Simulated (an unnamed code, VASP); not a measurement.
# Two plane-wave programs on Be

The input INCAR:

```
SYSTEM = Be
  PREC = Accurate
  ENCUT = 520
  EDIFF = 1E-7
  ISMEAR = -1
  SIGMA = 0.1
  LREAL = .False.
  LASPH = .True.
  NELM = 80
  ALGO = Normal
  ISIF = 2
  LWAVE = .False.
  LCHARG = .False.
  NBANDS = 10
```

Contents of KPOINTS:

```
regular mesh
0
Gamma
  12 12 16
  0 0 0
```

File POSCAR:

```
Be
1.0
    3.5653917007      0.0000000000      0.0000000000
   -1.7826958503      3.0877197873      0.0000000000
    0.0000000000      0.0000000000      2.1771866785
Be
3
Direct
    1.0000000000      1.0000000000      1.0000000000
    0.3333333333      0.6666666667      0.5000000000
    0.6666666667      0.3333333333      0.5000000000
```

Input for the unnamed code:

```yaml
crystal:
  lattice:
    - [3.5653917007, 0.0, 0.0]
    - [-1.7826958503, 3.0877197873, 0.0]
    - [0.0, 0.0, 2.1771866785]
  atoms:
    - { symbol: Be, position: [1.0, 1.0, 1.0] }
    - { symbol: Be, position: [0.3333333333, 0.6666666667, 0.5] }
    - { symbol: Be, position: [0.6666666667, 0.3333333333, 0.5] }
hamiltonian:
  xc: lda
  pseudopotentials:
    kind: paw
    paw:
      Be: "pseudopotentials/Be.paw"
basis:
  ecutwfc: 420
  fft_grid_basis: typed
kpoints:
  mp_grid: { grid: [12, 12, 16], shift: [0, 0, 0] }
magnetization:
  spin_polarized: false
scf:
  occupations: { method: fermi_dirac, width: 0.1 }
  lower_state_search: "off"
output:
  stress: true
```

Alike in both runs: task single point; functional LDA; k mesh 12 × 12 × 16; occupations fermi-dirac, width 0.1 eV; no spin polarisation.

|  | VASP | unnamed code |
| --- | --- | --- |
| version | VASP 6.6.1 | unnamed code |
| potentials or method | VASP PAW LDA potentials, release 64 (Be), cutoff 520 eV | plane waves (420 eV) with PAW, scalar-relativistic |
| valence electrons in the cell | 6 | 6 |

|  | VASP | unnamed code | unnamed code less VASP |
| --- | --- | --- | --- |
| pressure (GPa) | -4.2 | -4.5 | -0.37 |
| traceless stress, the component that is largest in VASP (GPa) | 1.17 | 1.18 | +0.006 |

LDA's correlation is that of Perdew and Zunger in VASP and of Perdew and Wang (1992) in the unnamed code.

Time and hardware:

- unnamed code: 1.2 s of wall time on 2 threads of an Intel Xeon Platinum 8259CL (Skylake/Cascade Lake).

Each run was timed once on a host shared with other jobs, which can slow it. A time includes anything else that the run computed. The unnamed code was a development build. These times show the scale of the cost.
